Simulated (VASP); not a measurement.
A run of VASP 6.6.1 is set up as follows.

Contents of INCAR:

```
ALGO = Normal
EDIFF = 1E-6
ENCUT = 600
GGA = PE
GGA_COMPAT = False
ISIF = 2
ISMEAR = 0
LASPH = True
LCHARG = True
LELF = True
LREAL = False
LVHAR = True
LWAVE = False
NBANDS = 29
NELM = 120
PREC = Accurate
SIGMA = 0.15
```

The input KPOINTS:

```
k-points
0
Gamma
  2 2 2
```

File POSCAR:

```
Sb2Te4O
1.0
    7.4817057205      0.0000000000      0.0000000000
    0.0000000000      7.4817057205      0.0000000000
    0.0000000000      0.0000000000      4.9246052129
Sb Te O
2 4 1
Direct
    0.5000000000      0.5000000000      0.5397312538
    0.0000000000      0.0000000000      0.2305504239
    0.8083685694      0.5000000000      0.1552469434
    0.1916314306      0.5000000000      0.1552469434
    0.5000000000      0.8083685694      0.1552469434
    0.5000000000      0.1916314306      0.1552469434
    0.0000000000      0.0000000000      0.6045306789
```

Potentials or basis: VASP PAW PBE potentials, release 64 (Sb, Te, O).

Command:

```bash
$ cat potpaw_PBE.64/Sb/POTCAR potpaw_PBE.64/Te/POTCAR potpaw_PBE.64/O/POTCAR > POTCAR
$ mpirun -np 1 vasp_std > vasp.out
```

(1) What does it give for the pressure?

(2) Predict the largest force.

Results:

(1) 0.5 GPa.

(2) 0.347 eV/Å.

Caveat: the k points lie up to 0.64 Å⁻¹ apart, too coarse for converged energies and pressures of a metal.

Time and hardware: the PBE single point behind this (7 atoms in its input) needed 96 s of wall time on one MPI rank of Intel Xeon 8481C. The host was shared with other jobs, which can slow a run.
